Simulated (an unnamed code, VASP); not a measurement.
**Two plane-wave programs on BaAgF3**

Contents of INCAR:

```
SYSTEM = BaAgF3
PREC = Accurate ; ENCUT = 600
EDIFF = 1E-6 ; ISMEAR = 0
SIGMA = 0.1 ; LREAL = .False.
LASPH = .True. ; NELM = 100
ALGO = Normal ; ISIF = 3
LWAVE = .False. ; LCHARG = .False.
GGA = PE ; IBRION = 2
NSW = 100 ; EDIFFG = -0.05
```

The input KPOINTS:

```
regular mesh
0
Gamma
  6 6 6
  0 0 0
```

Contents of POSCAR:

```
BaAgF3
1.0
    4.0941160958      0.0000000000      0.0000000000
    0.0000000000      4.0941160958      0.0000000000
    0.0000000000      0.0000000000      4.0941160958
Ba Ag F
1 1 3
Direct
    0.0000000000      0.0000000000      0.0000000000
    0.5000000000      0.5000000000      0.5000000000
    0.0000000000      0.5000000000      0.5000000000
    0.5000000000      0.5000000000      0.0000000000
    0.5000000000      0.0000000000      0.5000000000
```

Input for the unnamed code:

```yaml
crystal:
  lattice:
    - [4.0941160958, 0.0, 0.0]
    - [0.0, 4.0941160958, 0.0]
    - [0.0, 0.0, 4.0941160958]
  atoms:
    - { symbol: Ba, position: [0.0, 0.0, 0.0] }
    - { symbol: Ag, position: [0.5, 0.5, 0.5] }
    - { symbol: F, position: [0.0, 0.5, 0.5] }
    - { symbol: F, position: [0.5, 0.5, 0.0] }
    - { symbol: F, position: [0.5, 0.0, 0.5] }
basis:
  ecutwfc: 420
kpoints:
  mp_grid: { grid: [6, 6, 6] }
hamiltonian:
  xc: pbe
scf:
  occupations: { method: gaussian, width: 0.1 }
output:
  forces: true
  stress: true
  eigenvalues: true
relax:
  adjacent_minimum: "off"
  f_tol: 0.05
  max_steps: 80
  cell: { stress_tol: 0.5 }
```

Alike in both runs: task relaxation of cell and atoms; functional PBE; k mesh 6 × 6 × 6; occupations gaussian, width 0.1 eV; no spin polarisation.

```csv
,VASP,unnamed code
version,VASP 6.6.1,unnamed code
potentials or method,"VASP PAW PBE potentials, release 64 (Ba_sv, Ag, F), cutoff 600 eV","scalar-relativistic, plane waves, PAW"
valence electrons in the cell,42,50
```

```csv
,VASP,unnamed code,unnamed code less VASP
"gap on the k mesh at the Fermi level, each at its own relaxed structure (eV)",0.25,0.30,+0.050
relaxed volume (Å³/atom),19.08,19.28,+0.201
relaxed length of the cell vector where the two differ most in proportion (Å),4.569,4.585,+0.0160
```

VASP's potentials hold 42 valence electrons a cell and the unnamed code's 50, so a difference there can come from the potentials and not from the codes.

Spin-orbit coupling is off throughout. Noted on VASP's run: the volume moved by over 15 %.
